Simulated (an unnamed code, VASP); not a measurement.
## Two plane-wave programs on ZnS

```
Zn S
1.0
     0.00000    2.69409    2.74797
     2.69409    0.00000    2.74797
     2.69409    2.69409    0.00000
Zn S
1 1
Direct
  0.00000 0.00000 0.00000
  0.25000 0.25000 0.25000
```

Change from the starting cell: uniaxial_z strain +2.0%.

Alike in both runs: task single point; functional HSE06; k mesh 6 × 6 × 6; no spin polarisation.

```csv
,VASP,unnamed code
version,VASP 6.6.1,unnamed code
potentials or method,"VASP PAW PBE potentials, release 64 (Zn, S)","plane waves, PAW"
plane-wave cutoff (eV),520,420
occupations,"gaussian, width 0.01 eV",fixed
valence electrons in the cell,18,18
```

VASP gave:

- gap on the k mesh at the Fermi level (eV): 3.25
- pressure (GPa): 0.0
- traceless stress, the component that is largest in VASP (GPa): -0.58

**Question.** Which values does the unnamed code return?

**Answer.** gap on the k mesh at the Fermi level (eV): 3.26; pressure (GPa): 0.1; traceless stress, the component that is largest in VASP (GPa): -0.58.

The unnamed code's warnings: stress exchange threshold loose, stress scf threshold loose.

Cost of the runs:

- unnamed code: 16 s of wall time on 1 NVIDIA H100 GPU, with 2 threads of an AMD EPYC 7R13 (Zen 3).

Each run was timed once on a shared host, so it is rough. A run may also have computed things that aren't shown. The unnamed code was a development build.
